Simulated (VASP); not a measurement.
Wanted: the native input for a VASP 6.6.1 run.

```yaml
Task: single point
Functional: PBE
Potentials_or_basis: VASP PAW PBE potentials, release 64 (Ti_sv)
Cutoff: 400 eV
k_mesh: 6 × 6 × 6
Occupations: gaussian, width 0.1 eV
Spin: no spin polarisation
Dipole_correction: no
k_mesh_for_the_DOS: 9 × 9 × 9
Occupations_for_the_DOS: tetrahedron
Further_INCAR_settings: ALGO = Normal; EDIFF = 1e-06; NBANDS = 25
```

Ti:

```
Ti
1.0
     4.56737    0.00000    0.00000
    -2.28369    3.95546    0.00000
     0.00000    0.00000    2.82624
Ti
3
Direct
  0.00000 0.00000 0.00000
  0.33333 0.66667 0.50000
  0.66667 0.33333 0.50000
```

This isn't the form of Ti at room conditions, which is hcp.

One way to write it, as run:

POSCAR

```
Ti
1.0
    4.5673748306      0.0000000000      0.0000000000
   -2.2836874153      3.9554626319      0.0000000000
    0.0000000000      0.0000000000      2.8262442700
Ti
3
Direct
    0.0000000000      0.0000000000      0.0000000000
    0.3333333333      0.6666666667      0.5000000000
    0.6666666667      0.3333333333      0.5000000000
```

INCAR.step1

```
SYSTEM = Ti
ALGO = Normal ; EDIFF = 1E-6
ENCUT = 400 ; GGA = PE
GGA_COMPAT = .False. ; ISIF = 2
ISMEAR = 0 ; LASPH = .True.
LCHARG = .True. ; LMAXMIX = 4
LORBIT = 11 ; LREAL = .False.
LWAVE = .False. ; NBANDS = 25
NEDOS = 2001 ; NELM = 120
PREC = Accurate ; SIGMA = 0.1
```

KPOINTS.step1

```
k-points
0
Gamma
  6 6 6
  0 0 0
```

INCAR.step2

```
SYSTEM = Ti
ALGO = Normal ; EDIFF = 1E-6
ENCUT = 400 ; GGA = PE
GGA_COMPAT = .False. ; ICHARG = 11
ISIF = 2 ; ISMEAR = -5
LASPH = .True. ; LCHARG = .False.
LMAXMIX = 4 ; LORBIT = 10
LREAL = .False. ; LWAVE = .False.
NBANDS = 25 ; NEDOS = 2001
NELM = 120 ; PREC = Accurate
SIGMA = 0.1
```

KPOINTS.step2

```
k-points
0
Gamma
  9 9 9
  0 0 0
```

Potentials or basis: VASP PAW PBE potentials, release 64 (Ti_sv).

Run with:

```sh
$ cat potpaw_PBE.64/Ti_sv/POTCAR > POTCAR
$ cp INCAR.step1 INCAR
$ cp KPOINTS.step1 KPOINTS
$ mpirun -np 1 vasp_std > vasp.out
$ cp INCAR.step2 INCAR
$ cp KPOINTS.step2 KPOINTS
$ mpirun -np 1 vasp_std > vasp.out
```

It gave:

```
Valence electrons inside the program's atomic spheres : Ti 10.19, 10.32 (each value once)
```

Caveat: the k points lie up to 0.37 Å⁻¹ apart.

Run time: 40 s on 1 thread of Intel(R) Xeon(R) Platinum 8488C (Sapphire Rapids) (shared host), peak memory 0.15 GiB.
